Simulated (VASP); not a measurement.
A run of VASP 6.6.1 is set up as follows.

Contents of INCAR:

```
SYSTEM = SiNi
  ALGO = Normal
  EDIFF = 1E-6
  ENCUT = 520
  GGA = PE
  ISIF = 2
  ISMEAR = -1
  LASPH = .TRUE.
  LCHARG = .TRUE.
  LELF = .TRUE.
  LREAL = .FALSE.
  LVHAR = .TRUE.
  LWAVE = .FALSE.
  NBANDS = 22
  NELM = 60
  PREC = Accurate
  SIGMA = 0.15
```

Contents of KPOINTS:

```
k-points
0
G
  14 12 10
  0 0 0
```

The input POSCAR:

```
SiNi
1.0
    3.0430483130      0.0000000000      0.0000000000
    0.0000000000      3.2699282349      0.0000000000
    0.0000000000      0.0000000000      4.7133880989
Si Ni
2 2
Direct
    0.5000000000      0.5000000000      0.8431724074
    0.0000000000      0.0000000000      0.1568275926
    0.5000000000      0.5000000000      0.3421081925
    0.0000000000      0.0000000000      0.6578918075
```

Potentials or basis: VASP PAW PBE potentials, release 64 (Si, Ni).

Command:

```sh
$ cat potpaw_PBE.64/Si/POTCAR potpaw_PBE.64/Ni/POTCAR > POTCAR
$ mpirun -np 1 vasp_std > vasp.out
```

(1) Predict the band gap on the k mesh.

(2) Estimate the largest force.

Results:

(1) zero (bands 14 and 15 overlap by 2.50 eV).

(2) 0.007 eV/Å.

The PBE single point behind this (4 atoms in its input) took 1.8 min of wall time on one MPI rank of Intel Xeon 6975P-C (Granite Rapids). The host was shared, so the time is rough.
